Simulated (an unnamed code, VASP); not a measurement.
## Al2Cu in VASP and in the unnamed code

File INCAR:

```
SYSTEM = Al2Cu
ALGO = Fast
EDIFF = 1E-6
ENCUT = 520
GGA = PE
ISIF = 2
ISMEAR = 0
LASPH = .True.
LCHARG = .False.
LREAL = .False.
LWAVE = .False.
NBANDS = 26
NELM = 100
PREC = Accurate
SIGMA = 0.15
```

The input KPOINTS:

```
k-points
0
Gamma
  10 10 10
  0 0 0
```

The input POSCAR:

```
Al2Cu
1.0
   -3.1472000000      3.1472000000      2.3924500000
    3.1472000000     -3.1472000000      2.3924500000
    3.1472000000      3.1472000000     -2.3924500000
Al Cu
4 2
Direct
    0.1587211657      0.6587211657      0.8174423314
    0.6587211657      0.8412788343      0.5000000000
    0.8412788343      0.3412788343      0.1825576686
    0.3412788343      0.1587211657      0.5000000000
    0.7500000000      0.7500000000      0.0000000000
    0.2500000000      0.2500000000      0.0000000000
```

Input for the unnamed code:

```yaml
crystal:
  lattice:
    - [-3.1472, 3.1472, 2.39245]
    - [3.1472, -3.1472, 2.39245]
    - [3.1472, 3.1472, -2.39245]
  atoms:
    - { symbol: Al, position: [0.1587211657, 0.6587211657, 0.8174423314] }
    - { symbol: Al, position: [0.6587211657, 0.8412788343, 0.5] }
    - { symbol: Al, position: [0.8412788343, 0.3412788343, 0.1825576686] }
    - { symbol: Al, position: [0.3412788343, 0.1587211657, 0.5] }
    - { symbol: Cu, position: [0.75, 0.75, 0.0] }
    - { symbol: Cu, position: [0.25, 0.25, 0.0] }
basis:
  ecutwfc: 520.0
kpoints:
  mp_grid: { grid: [10, 10, 10] }
hamiltonian:
  xc: pbe
  pseudopotentials: { kind: paw, paw: { folder: soft_1 } }
scf:
  occupations: { method: gaussian, width: 0.15 }
output:
  forces: true
  stress: true
  eigenvalues: true
```

Alike in both runs: task single point; functional PBE; k mesh 10 × 10 × 10; occupations gaussian, width 0.15 eV; no spin polarisation.

|  | VASP | unnamed code |
| --- | --- | --- |
| version | VASP 6.6.1 | unnamed code |
| potentials or method | VASP PAW PBE potentials, release 64 (Al, Cu) | scalar-relativistic, plane waves, PAW |
| plane-wave cutoff (eV) | 520 | 520 |
| valence electrons in the cell | 34 | 50 |

The unnamed code gave:

```
gap on the k mesh at the Fermi level (eV)                     : none
pressure (GPa)                                                : -4.8
traceless stress, the component that is largest in VASP (GPa) : 4.96
rms of the force components (eV/Å)                            : 0.048
```

**Question.** What did VASP give for the same quantities?

**Answer.** gap on the k mesh at the Fermi level (eV): none; pressure (GPa): -4.7; traceless stress, the component that is largest in VASP (GPa): 4.96; rms of the force components (eV/Å): 0.050.

Atom by atom the forces differ by 0.002 eV/Å (rms over components). A gap of «none» marks a metal or a gap that the smearing closes. VASP's potentials hold 34 valence electrons a cell and the unnamed code's 50, so a difference there can come from the potentials and not from the codes.

Run times:

- unnamed code: 3.9 s of wall time on 4 threads of an Intel Xeon 6975P-C (Granite Rapids), started by `dft run input.yaml --threads 4 --pin off --max-ram 8192MiB --backend cpu --events-out ev --progress --plain --runs-dir out`.

Each time is that of a single run on a host shared with other jobs, which can slow it. A time includes anything else that the run computed. The unnamed code was a development build.
